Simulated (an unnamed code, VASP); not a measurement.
## One calculation of BN, two programs

```
CELL_PARAMETERS angstrom
2.50399 0.00000 0.00000
-1.25200 2.16852 0.00000
0.00000 0.00000 6.66120
ATOMIC_POSITIONS crystal
B 0.29875 0.59750 0.25000
B 0.66667 0.33333 0.75000
N 0.33333 0.66667 0.75000
N 0.66667 0.33333 0.25000
```

Alike in both runs: task single point; functional PBE; k mesh 12 × 12 × 4; occupations gaussian, width 0.05 eV; no spin polarisation.

```csv
,VASP,unnamed code
version,VASP 6.6.1,unnamed code
potentials or method,"VASP PAW PBE potentials, release 64 (B, N)","scalar-relativistic, plane waves, PAW"
plane-wave cutoff (eV),520,420
valence electrons in the cell,16,16
```

VASP gave:

| Quantity | Value |
| --- | --- |
| gap on the k mesh at the Fermi level (eV) | 3.60 |
| least direct gap on the mesh (eV) | 4.38 |
| pressure (GPa) | 6.9 |
| traceless stress, the component that is largest in VASP (GPa) | 9.51 |
| rms of the force components (eV/Å) | 1.951 |

Question: Estimate the unnamed code's values.

Answer: gap on the k mesh at the Fermi level (eV): 3.60; least direct gap on the mesh (eV): 4.39; pressure (GPa): 6.9; traceless stress, the component that is largest in VASP (GPa): 9.42; rms of the force components (eV/Å): 1.957.

Atom by atom the forces differ by 0.006 eV/Å (rms over components).

How long it took:

- unnamed code: 6.3 s of wall time on 1 thread of an AMD EPYC 7R43 (Zen 3), started by `dft run input.yaml --threads 1 --pin off --max-ram 2560MiB --backend cpu --events-out ev --progress --plain --runs-dir out`.

Each run was timed once on a host shared with other jobs, which can slow it. A run may also have computed things that aren't shown. The unnamed code was a development build.
